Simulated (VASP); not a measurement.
AlGaAs2: single point with HSE06

AlGaAs2:

```xyz
4
Lattice="4.0155 0.0000 0.0000 0.0000 4.0155 0.0000 0.0000 0.0000 5.6623" Properties=species:S:1:pos:R:3 pbc="T T T"
Al    0.0000    0.0000    0.0000
As    0.0000    2.0078    1.4115
As    2.0078    0.0000    4.2509
Ga    2.0078    2.0078    2.8312
```

* Program: VASP 6.6.1
* Task: single point
* Functional: HSE06
* Potentials or basis: VASP PAW PBE potentials, release 64 (Al, As, Ga_d)
* Cutoff: 400 eV
* k mesh: 4 × 4 × 2
* Occupations: gaussian, width 0.01 eV
* Spin: no spin polarisation
* Dipole correction: no
* Grid for exact exchange (PRECFOCK): Normal
* Further INCAR settings: ALGO = Normal; EDIFF = 1e-06; NBANDS = 21
* Share of exact exchange: 0.25
* Screening parameter: 0.2079 1/Å

```json
{
 "Pressure": "0.1 GPa",
 "Largest force": "0.035 eV/Å",
 "Band gap on the k mesh": "1.87 eV (least direct gap 1.94 eV)"
}
```

Forces on the atoms (eV/Å):
```
Al   0.000  0.000  0.000
As   0.000  0.000 -0.035
As   0.000  0.000  0.035
Ga   0.000  0.000  0.000
```

Stress tensor (GPa, compression positive):
```
 0.41  0.00  0.00
 0.00  0.41  0.00
 0.00  0.00 -0.47
```

Levels at points of the mesh, in eV from the valence-band top:
```tsv
k point	band 9	band 10	band 11	band 12	band 13	band 14	band 15	band 16	band 17	band 18
(0.00, 0.00, 0.00)	-2.62	-2.62	0.00	0.00	0.00	1.94	2.16	2.88	4.84	4.84
(0.50, 0.00, 0.00)	-5.08	-3.30	-3.29	-1.19	-1.09	3.77	3.99	6.53	6.68	6.73
(0.50, 0.50, 0.00)	-6.14	-2.59	-2.59	-2.59	-2.57	2.11	2.11	2.22	3.14	11.35
(0.00, 0.00, 0.50)	-3.42	-1.74	-1.74	-1.50	-1.50	2.79	3.17	4.35	4.40	7.47
(0.50, 0.00, 0.50)	-6.31	-1.13	-1.07	-0.99	-0.97	1.87	2.81	5.35	5.36	5.61
(0.50, 0.50, 0.50)	-5.82	-3.65	-3.52	-3.27	-3.27	5.28	5.28	5.84	6.41	6.60
```

It took 12 min on 1 thread of Intel(R) Xeon(R) Processor (Emerald Rapids) (shared host), peak memory 0.3 GiB.

Caveat: the k points lie up to 0.55 Å⁻¹ apart; the PAW data sets were made with another functional, which shifts forces and pressure a little. A k mesh can miss the band edges.
